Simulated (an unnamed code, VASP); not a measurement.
## P: VASP beside the unnamed code

```
CELL_PARAMETERS angstrom
1.47599 -2.63004 0.00000
1.47599 2.63004 0.00000
0.00000 0.00000 2.62716
ATOMIC_POSITIONS crystal
P 0.00000 0.00000 0.00000
```

Alike in both runs: task relaxation of cell and atoms; functional PBE; k mesh 6 × 6 × 6; occupations gaussian, width 0.1 eV; no spin polarisation.

|  | VASP | unnamed code |
| --- | --- | --- |
| version | VASP 6.6.1 | unnamed code |
| potentials or method | VASP PAW PBE potentials, release 64 (P), cutoff 600 eV | scalar-relativistic, plane waves, PAW |
| valence electrons in the cell | 5 | 5 |

|  | VASP | unnamed code | unnamed code less VASP |
| --- | --- | --- | --- |
| gap on the k mesh at the Fermi level, each at its own relaxed structure (eV) | none | none | - |
| relaxed volume (Å³/atom) | 14.54 | 15.05 | +0.513 |
| relaxed length of the cell vector where the two differ most in proportion (Å) | 2.594 | 2.697 | +0.1030 |

A gap of «none» marks a metal or a gap that the smearing closes.

The k mesh is coarse, so the values compare programs but aren't converged. Noted on VASP's run: the volume moved by over 15 %.

Time and hardware:

|  | VASP | unnamed code |
| --- | --- | --- |
| wall time | not given | 8.9 s |
| run on | 1 core | 1 thread |
| processor | AMD EPYC 9R45 (Zen 5) | Arm Neoverse N1 |
| launch command | `mpirun -np 1 vasp_std > vasp.out` | `dft run input.yaml --threads 1 --pin off --max-ram 2560MiB --backend cpu --events-out ev --progress --plain --runs-dir out` |

Each run was timed once on a shared host, so it is rough. The unnamed code's time covers its whole relaxation, of 7 steps. The unnamed code was a development build. These times show the scale of the cost.
